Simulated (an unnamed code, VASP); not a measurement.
**Mo3N2: VASP beside the unnamed code**

```
Mo N
1.0
     4.21356    0.00000    0.00000
     0.00000    4.21356    0.00000
     0.00000    0.00000    4.21356
Mo N
3 2
Cartesian
  2.1068 0.0000 0.0000
  0.0000 2.1068 0.0000
  0.0000 0.0000 2.1068
  2.1068 2.1068 2.1068
  0.0000 0.0000 0.0000
```

Change from the starting cell: species swapped into the Tl2F3 type (Pm-3m, No. 221).

Alike in both runs: task relaxation of cell and atoms; functional PBE; k mesh 4 × 4 × 4; occupations gaussian, width 0.1 eV; collinear spin.

```csv
,VASP,unnamed code
version,VASP 6.6.1,unnamed code
potentials or method,"VASP PAW PBE potentials, release 64 (Mo_sv, N)","scalar-relativistic, plane waves, PAW"
plane-wave cutoff (eV),600,420
valence electrons in the cell,52,52
```

The unnamed code gave:

```
gap on the k mesh at the Fermi level, each at its own relaxed structure (eV)  : none
net moment per atom (μB)                                                      : 0.00
relaxed volume (Å³/atom)                                                      : 13.12
relaxed length of the cell vector where the two differ most in proportion (Å) : 4.033
```

Task: Which values does VASP return?

Result: gap on the k mesh at the Fermi level, each at its own relaxed structure (eV): none; net moment per atom (μB): 0.00; relaxed volume (Å³/atom): 13.15; relaxed length of the cell vector where the two differ most in proportion (Å): 4.036.

A gap of «none» marks a metal or a gap that the smearing closes. The unnamed code's warnings: seeded moment not kept.

The k mesh is coarse, so the values compare programs but aren't converged.

How long it took:

|  | VASP | unnamed code |
| --- | --- | --- |
| wall time | not given | 19 s |
| run on | 1 core | 1 thread |
| processor | Intel Xeon Platinum 8259CL (Skylake/Cascade Lake) | Arm Neoverse V2 |
| launch command | `mpirun -np 1 vasp_std > vasp.out` | `dft run input.yaml --threads 1 --pin off --max-ram 2560MiB --backend cpu --events-out ev --progress --plain --runs-dir out` |

Each run was timed once on a host shared with other jobs, which can slow it. The unnamed code's time covers its whole relaxation, of 5 steps. The unnamed code was a development build.
